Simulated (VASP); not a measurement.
# SiC (P6_3mc) in VASP: notebook, part 3 of 3

VASP 6.6.1.

## (6) Single point, r2SCAN

This run uses another cell than the first one, of 10.49 Å³/atom.

POSCAR reads:

```
SiC
1.0
    3.0950000000      0.0000000000      0.0000000000
   -1.5475000000      2.6803486247      0.0000000000
    0.0000000000      0.0000000000     15.1700000000
Si C
6 6
Direct
    0.6666666667      0.3333333333      0.4583000000
    0.3333333333      0.6666666667      0.9583000000
    0.6666666667      0.3333333333      0.7917000000
    0.3333333333      0.6666666667      0.2917000000
    0.0000000000      0.0000000000      0.6250000000
    0.0000000000      0.0000000000      0.1250000000
    0.6666666667      0.3333333333      0.3333000000
    0.3333333333      0.6666666667      0.8333000000
    0.6666666667      0.3333333333      0.6667000000
    0.3333333333      0.6666666667      0.1667000000
    0.0000000000      0.0000000000      0.5000000000
    0.0000000000      0.0000000000      0.0000000000
```

INCAR.step1 reads:

```
SYSTEM = SiC
  PREC = Accurate
  ENCUT = 520
  ISMEAR = -1
  SIGMA = 0.05
  LREAL = .False.
  LASPH = .True.
  NELM = 80
  NBANDS = 36
  GGA = PE
  ALGO = Normal
  EDIFF = 1E-4
  LWAVE = .True.
  LCHARG = .False.
```

INCAR.step2 reads:

```
SYSTEM = SiC
  PREC = Accurate
  ENCUT = 520
  EDIFF = 1E-6
  ISMEAR = -1
  SIGMA = 0.05
  LREAL = .False.
  LASPH = .True.
  NELM = 80
  ALGO = Normal
  ISIF = 2
  LWAVE = .False.
  LCHARG = .True.
  METAGGA = R2SCAN
  LMIXTAU = .True.
  LELF = .True.
  LVHAR = .True.
  NBANDS = 36
  ISTART = 1
```

KPOINTS reads:

```
Automatic mesh
0
Gamma
  10 10 2
  0 0 0
```

Potentials or basis: VASP PAW PBE potentials, release 64 (Si, C).

Started as:

```bash
$ cat potpaw_PBE.64/Si/POTCAR potpaw_PBE.64/C/POTCAR > POTCAR
$ cp INCAR.step1 INCAR
$ mpirun -np 1 vasp_std > vasp.out
$ cp INCAR.step2 INCAR
$ mpirun -np 1 vasp_std > vasp.out
```

OUTCAR:

```text
SYSTEM = SiC
   PREC = Accurate
   ENCUT = 520
   EDIFF = 1E-6
   ISMEAR = -1
   LREAL = .False.
   LASPH = .True.
   NELM = 80
   ISIF = 2
   METAGGA = R2SCAN
   ISTART = 1

 ion  position               nearest neighbor table
   1  0.667  0.333  0.458-  11 1.90  11 1.90  11 1.90   7 1.90   4 3.10   4 3.10   4 3.10   5 3.10
                             5 3.10   5 3.10
   2  0.333  0.667  0.958-  12 1.90  12 1.90  12 1.90   8 1.90   3 3.10   3 3.10   3 3.10   6 3.10
                             6 3.10   6 3.10
   3  0.667  0.333  0.792-   8 1.90   8 1.90   8 1.90   9 1.90   2 3.10   2 3.10   2 3.10   5 3.10
                             5 3.10   5 3.10
   4  0.333  0.667  0.292-   7 1.90   7 1.90   7 1.90  10 1.90   1 3.10   1 3.10   1 3.10   6 3.10
                             6 3.10   6 3.10
   5  0.000  0.000  0.625-   9 1.90   9 1.90   9 1.90  11 1.90   3 3.10   1 3.10   3 3.10   1 3.10
                             1 3.10   3 3.10
   6  0.000  0.000  0.125-  10 1.90  10 1.90  10 1.90  12 1.90   4 3.10   2 3.10   2 3.10   4 3.10
                             4 3.10   2 3.10
   7  0.667  0.333  0.333-   4 1.90   4 1.90   4 1.90   1 1.90
   8  0.333  0.667  0.833-   3 1.90   3 1.90   3 1.90   2 1.90
   9  0.667  0.333  0.667-   5 1.90   5 1.90   5 1.90   3 1.90
  10  0.333  0.667  0.167-   6 1.90   6 1.90   6 1.90   4 1.90
  11  0.000  0.000  0.500-   1 1.90   1 1.90   1 1.90   5 1.90
  12  0.000  0.000  0.000-   2 1.90   2 1.90   2 1.90   6 1.90

  LATTYP: Found a hexagonal cell.
 ALAT       =     3.0950000000
 C/A-ratio  =     4.9014539580

  Lattice vectors:

 A1 = (   3.0950000000,   0.0000000000,   0.0000000000)
 A2 = (  -1.5475000000,   2.6803486247,   0.0000000000)
 A3 = (   0.0000000000,   0.0000000000,  15.1700000000)

Analysis of symmetry for initial positions (statically):
=====================================================================
 Subroutine PRICEL returns:
 Original cell was already a primitive cell.

 Routine SETGRP: Setting up the symmetry group for a
 hexagonal supercell.

 Subroutine GETGRP returns: Found 12 space group operations
 (whereof  6 operations were pure point group operations)
[... 171 lines left out ...]
  volume of cell :      125.85
 maximum number of plane-waves:      3436
 NGX is ok and might be reduce to    24

 number of electron      48.0000002 magnetization

 Free energy of the ion-electron system (eV)
  ---------------------------------------------------
  ext. energy  EPLUGINS =         0.00000000
  ---------------------------------------------------
  free energy    TOTEN  =      -115.94226118 eV

  energy without entropy =     -115.94226118  energy(sigma->0) =     -115.94226118

 E-fermi :   8.9497     XC(G=0): -11.8715

 val. band max:        7.8834555242   @ k =   0.0000   0.0000   0.0000
 cond. band min:      10.2760724136   @ k =   0.5000  -0.0000   0.0000
 fundamental gap:      2.3926168894
 Fermi energy:         8.9497243142

 k-point     1 :       0.0000    0.0000    0.0000
  band No.  band energies     occupation
      1      -8.2474      2.00000
      2      -7.7165      2.00000
      3      -7.6711      2.00000
      4      -6.1557      2.00000
      5      -6.1215      2.00000
      6      -4.6607      2.00000
[... 925 lines left out ...]
     35      15.9351      0.00000
     36      15.9351      0.00000

 [... further k-points ...]

------------------------ aborting loop because EDIFF is reached ----------------------------------------

  FORCE on cell =-STRESS in cart. coord.  units (eV):
  Direction    XX          YY          ZZ          XY          YZ          ZX
  --------------------------------------------------------------------------------------
  -------------------------------------------------------------------------------------
  Total       -2.9436833     -2.9436833     -2.2731237      0.0000000      0.0000000      0.0000000
  in kB      -37.4769421    -37.4769421    -28.9398401      0.0000000      0.0000000      0.0000000
  external PRESSURE =     -34.6312414 kB  Pullay stress =       0.0000000 kB

 VOLUME and BASIS-vectors are now :
 -----------------------------------------------------------------------------
  energy-cutoff  :      520.00
  volume of cell :      125.85
      direct lattice vectors                 reciprocal lattice vectors
     3.095000000  0.000000000  0.000000000     0.323101777  0.186542898  0.000000000
    -1.547500000  2.680348625  0.000000000     0.000000000  0.373085796  0.000000000
     0.000000000  0.000000000 15.170000000     0.000000000  0.000000000  0.065919578

 POSITION                                       TOTAL-FORCE (eV/Angst)
 -----------------------------------------------------------------------------------
      1.54750      0.89345      6.95241        -0.000000     -0.000000      0.053747
     -0.00000      1.78690     14.53741         0.000000      0.000000      0.053747
      1.54750      0.89345     12.01009        -0.000000     -0.000000      0.023664
     -0.00000      1.78690      4.42509        -0.000000     -0.000000      0.023664
      0.00000      0.00000      9.48125        -0.000000     -0.000000      0.042575
      0.00000      0.00000      1.89625         0.000000     -0.000000      0.042575
      1.54750      0.89345      5.05616         0.000000     -0.000000     -0.014520
     -0.00000      1.78690     12.64116        -0.000000      0.000000     -0.014520
      1.54750      0.89345     10.11384        -0.000000     -0.000000      0.043729
     -0.00000      1.78690      2.52884         0.000000      0.000000      0.043729
      0.00000      0.00000      7.58500         0.000000     -0.000000     -0.149195
      0.00000      0.00000      0.00000        -0.000000     -0.000000     -0.149195
 -----------------------------------------------------------------------------------
    total drift:                                0.000000      0.000000     -0.002438

  FREE ENERGIE OF THE ION-ELECTRON SYSTEM (eV)
  ---------------------------------------------------
  free  energy   TOTEN  =      -115.9422611829 eV

  energy  without entropy=     -115.9422611829  energy(sigma->0) =     -115.94226118
```

OUTCAR.step1:

```text
SYSTEM = SiC
   PREC = Accurate
   ENCUT = 520
   ISMEAR = -1
   LREAL = .False.
   LASPH = .True.
   NELM = 80
[... 1204 lines left out ...]
     -0.00000      1.78690      2.52884        -0.000000      0.000000      0.033988
      0.00000      0.00000      7.58500        -0.000000      0.000000     -0.141663
      0.00000      0.00000      0.00000         0.000000     -0.000000     -0.141663
 -----------------------------------------------------------------------------------
    total drift:                                0.000000      0.000000     -0.001108

  FREE ENERGIE OF THE ION-ELECTRON SYSTEM (eV)
  ---------------------------------------------------
  free  energy   TOTEN  =       -90.3722708088 eV

  energy  without entropy=      -90.3722708086  energy(sigma->0) =      -90.37227081
```

OSZICAR.step1:

```text
N       E                     dE             d eps       ncg     rms          rms(c)
DAV:   1     0.120371291214E+03    0.12037E+03   -0.21747E+04  2016   0.120E+03
DAV:   2    -0.894475213114E+02   -0.20982E+03   -0.19706E+03  2692   0.206E+02
DAV:   3    -0.101095622708E+03   -0.11648E+02   -0.11570E+02  2664   0.459E+01
DAV:   4    -0.101271071311E+03   -0.17545E+00   -0.17511E+00  2584   0.650E+00
DAV:   5    -0.101274795793E+03   -0.37245E-02   -0.37217E-02  2580   0.905E-01    0.212E+01
DAV:   6    -0.906445290511E+02    0.10630E+02   -0.31686E+01  2484   0.207E+01    0.946E+00
DAV:   7    -0.904198676915E+02    0.22466E+00   -0.30797E+00  2684   0.667E+00    0.409E+00
DAV:   8    -0.903757561723E+02    0.44112E-01   -0.18794E-01  2448   0.175E+00    0.128E+00
DAV:   9    -0.903714140602E+02    0.43421E-02   -0.27801E-02  2548   0.771E-01    0.184E-01
DAV:  10    -0.903721232158E+02   -0.70916E-03   -0.22916E-03  2536   0.204E-01    0.950E-02
DAV:  11    -0.903722674123E+02   -0.14420E-03   -0.31827E-04  2156   0.981E-02    0.197E-02
DAV:  12    -0.903722708088E+02   -0.33965E-05   -0.25177E-05  1408   0.228E-02
   1 F= -.90372271E+02 E0= -.90372271E+02  d E =-.217690E-09
```

Run time: 8 min. Hardware: 1 thread of Intel Xeon Platinum 8488C (Sapphire Rapids), shared host; peak memory 0.31 GiB.

What came out:

* Free energy: -115.9423 eV
* Pressure: -3.5 GPa
* Largest force: 0.149 eV/Å
* Band gap on the k mesh: 2.39 eV (least direct gap 3.54 eV)

Forces in eV/Å, atoms in the order of the input:
```
Si   0.000  0.000  0.054
Si   0.000  0.000  0.054
Si   0.000  0.000  0.024
Si   0.000  0.000  0.024
Si   0.000  0.000  0.043
Si   0.000  0.000  0.043
C    0.000  0.000 -0.015
C    0.000  0.000 -0.015
C    0.000  0.000  0.044
C    0.000  0.000  0.044
C    0.000  0.000 -0.149
C    0.000  0.000 -0.149
```

Stress tensor (GPa, compression positive):
```
-3.75  0.00  0.00
 0.00 -3.75  0.00
 0.00  0.00 -2.89
```

Levels at points of the mesh, in eV from the valence-band top:
```
           k point  band 22  band 23  band 24  band 25  band 26  band 27
(0.00, 0.00, 0.00)    -0.05     0.00     0.00     5.59     5.77     6.18
(0.50, 0.00, 0.00)    -1.85    -1.71    -1.15     2.39     2.60     3.63
(0.00, 0.00, 0.50)    -0.10    -0.10    -0.10     5.66     5.66     6.42
(0.50, 0.00, 0.50)    -1.79    -1.36    -1.36     2.44     2.44     3.86
```

Caveat: the cell stands under tension; the PAW data sets were made with another functional, which shifts forces and pressure a little.

## (7) The runs side by side

```tsv
level	cell	gap on the mesh (eV)	pressure (GPa)	largest force (eV/Å)
PBEsol	a = 3.115, b = 3.115, c = 15.270 Å, angles 90.0, 90.0, 120.0°, 12 atoms	1.91	-6.8	0.14
revPBE	a = 3.136, b = 3.136, c = 15.370 Å, angles 90.0, 90.0, 120.0°, 12 atoms	2.04	-5.6	0.13
revPBE	a = 3.156, b = 3.156, c = 15.468 Å, angles 90.0, 90.0, 120.0°, 12 atoms	2.04	-9.0	0.13
PBEsol	a = 3.156, b = 3.156, c = 15.468 Å, angles 90.0, 90.0, 120.0°, 12 atoms	1.92	-13.7	0.13
r2SCAN	a = 3.095, b = 3.095, c = 15.170 Å, angles 90.0, 90.0, 120.0°, 12 atoms	2.39	-3.5	0.15
```

Alike in all rows: task single point; potentials or basis VASP PAW PBE potentials, release 64 (Si, C); no spin polarisation; k mesh 10 × 10 × 2; cutoff (eV) 520; smearing fermi-dirac 0.05 eV.

Caveats: the cell stands under tension; the PAW data sets were made with another functional, which shifts forces and pressure a little.

Total energies depend on the potentials used, so only differences within one code and one set of settings carry meaning.
